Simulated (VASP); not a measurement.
Here is a VASP 6.6.1 calculation.

File INCAR:

```
SYSTEM = Na
  ALGO = Normal
  EDIFF = 1E-6
  ENCUT = 500
  GGA = PS
  GGA_COMPAT = .False.
  ISIF = 2
  ISMEAR = -1
  LASPH = .True.
  LCHARG = .False.
  LREAL = .False.
  LWAVE = .False.
  NBANDS = 10
  NELM = 120
  PREC = Accurate
  SIGMA = 0.05
```

The input KPOINTS:

```
k-points
0
Gamma
  18 18 18
  0 0 0
```

File POSCAR:

```
Na
1.0
   -2.0844862031      2.0844862031      2.0844862031
    2.0844862031     -2.0844862031      2.0844862031
    2.0844862031      2.0844862031     -2.0844862031
Na
1
Direct
    0.0000000000      0.0000000000      0.0000000000
```

Potentials or basis: VASP PAW PBE potentials, release 64 (Na_pv).

The run is started by

```console
$ cat potpaw_PBE.64/Na_pv/POTCAR > POTCAR
$ mpirun -np 1 vasp_std > vasp.out
```

Question: Predict the band gap on the k mesh.

Answer: Zero (an odd number of electrons rules out a gap without spin polarisation).

Question: Estimate the pressure.

Answer: 0.0 GPa.

Caveat: the PAW data sets were made with another functional, which shifts forces and pressure a little.

The PBEsol single point behind this took 16 s of wall time on one MPI rank of Intel Xeon 8481C. The host was shared with other jobs.
